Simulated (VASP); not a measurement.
Set up this calculation in VASP 6.6.1, as the native input.

```yaml
Task: electric field gradients
Functional: r2SCAN
Dispersion: D3(BJ)
Potentials_or_basis: VASP PAW PBE potentials, release 64 (Pt_sv_GW)
Cutoff: 470 eV
k_mesh: 27 × 27 × 27
Occupations: fermi-dirac, width 0.03 eV
Spin: no spin polarisation
Dipole_correction: no
Further_INCAR_settings: ALGO = Normal; EDIFF = 1e-08; NBANDS = 15
```

Crystal: Pt.

```
CELL_PARAMETERS angstrom
0.00000 1.93144 1.93144
1.93144 0.00000 1.93144
1.93144 1.93144 0.00000
ATOMIC_POSITIONS crystal
Pt 0.00000 0.00000 0.00000
```

These files were run (other wordings do the same):

POSCAR

```
Pt
1.0
    0.0000000000      1.9314386481      1.9314386481
    1.9314386481      0.0000000000      1.9314386481
    1.9314386481      1.9314386481      0.0000000000
Pt
1
Direct
    0.0000000000      0.0000000000      0.0000000000
```

INCAR.step1

```
PREC = Accurate
ENCUT = 470
ISMEAR = -1
SIGMA = 0.03
LREAL = F
LASPH = T
NELM = 120
NBANDS = 15
GGA = PE
ALGO = Normal
EDIFF = 1E-5
LWAVE = T
LCHARG = F
GGA_COMPAT = F
```

INCAR.step2

```
PREC = Accurate
ENCUT = 470
EDIFF = 1E-8
ISMEAR = -1
SIGMA = 0.03
LREAL = F
LASPH = T
NELM = 120
ALGO = Normal
ISIF = 2
LWAVE = F
LCHARG = F
METAGGA = R2SCAN
LMIXTAU = T
IVDW = 12
VDW_S6 = 1.0
VDW_S8 = 0.78981345
VDW_A1 = 0.49484001
VDW_A2 = 5.73083694
LEFG = T
NBANDS = 15
ISTART = 1
GGA_COMPAT = F
```

KPOINTS

```
Automatic mesh
0
Gamma
  27 27 27
```

Potentials or basis: VASP PAW PBE potentials, release 64 (Pt_sv_GW).

Launch:

```bash
$ cat potpaw_PBE.64/Pt_sv_GW/POTCAR > POTCAR
$ cp INCAR.step1 INCAR
$ mpirun -np 1 vasp_std > vasp.out
$ cp INCAR.step2 INCAR
$ mpirun -np 1 vasp_std > vasp.out
```

Results of the run:

* Pressure: 11.1 GPa
* Band gap on the k mesh: zero (bands 9 and 10 overlap by 2.56 eV)
* Largest electric field gradient by atom: under 0.05 V/Å² on every atom
* Dispersion energy per atom: -0.385 eV

Caveat: the cell stands under pressure; the PAW data sets were made with another functional, which shifts forces and pressure a little; spin-orbit coupling is left out, which moves the levels of the heavy elements.

It took 5.1 min on 1 thread of Intel(R) Xeon(R) Platinum 8488C (Sapphire Rapids) (shared host), peak memory 0.23 GiB.
